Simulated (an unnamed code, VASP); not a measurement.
Hf2TaN3: VASP beside the unnamed code

```
CELL_PARAMETERS angstrom
3.09406 0.00000 0.00000
0.00000 6.18811 0.00000
0.00000 0.00000 8.01505
ATOMIC_POSITIONS crystal
Hf 0.00000 0.00000 0.92455
Hf 0.00000 0.50000 0.92455
Hf 0.50000 0.25000 0.60807
Hf 0.50000 0.75000 0.60807
Ta 0.50000 0.25000 0.21491
Ta 0.50000 0.75000 0.21491
N 0.00000 0.50000 0.63760
N 0.00000 0.00000 0.63760
N 0.00000 0.50000 0.21375
N 0.00000 0.00000 0.21375
N 0.50000 0.25000 0.90112
N 0.50000 0.75000 0.90112
```

Alike in both runs: task single point; functional PBE; k mesh 8 × 4 × 4; occupations gaussian, width 0.2 eV; no spin polarisation.

|  | VASP | unnamed code |
| --- | --- | --- |
| version | VASP 6.6.1 | unnamed code |
| potentials or method | VASP PAW PBE potentials, release 64 (Hf_pv, Ta_pv, N) | scalar-relativistic, plane waves, PAW |
| plane-wave cutoff (eV) | 600 | 420 |
| valence electrons in the cell | 92 | 160 |

```csv
,VASP,unnamed code,unnamed code less VASP
gap on the k mesh at the Fermi level (eV),none,none,-
pressure (GPa),-1.3,0.0,+1.29
"traceless stress, the component that is largest in VASP (GPa)",0.11,-0.08,-0.194
rms of the force components (eV/Å),0.032,0.030,-0.0023
```

Atom by atom the forces differ by 0.026 eV/Å (rms over components). A gap of «none» marks a metal or a gap that the smearing closes. VASP's potentials hold 92 valence electrons a cell and the unnamed code's 160, so a difference there can come from the potentials and not from the codes.

Spin-orbit coupling is off throughout.

Time and hardware:

|  | VASP | unnamed code |
| --- | --- | --- |
| wall time | not given | 32 s |
| run on | 1 core | 1 thread |
| processor | virtual AMD Turin | Intel Xeon 6975P-C (Granite Rapids) |
| launch command | `mpirun -np 1 vasp_std > vasp.out` | `dft run input.yaml --threads 1 --pin off --max-ram 2560MiB --backend cpu --events-out ev --progress --plain --runs-dir out` |

Each run was timed once on a host shared with other jobs, which can slow it. A run may also have computed things that aren't shown. The unnamed code was a development build.
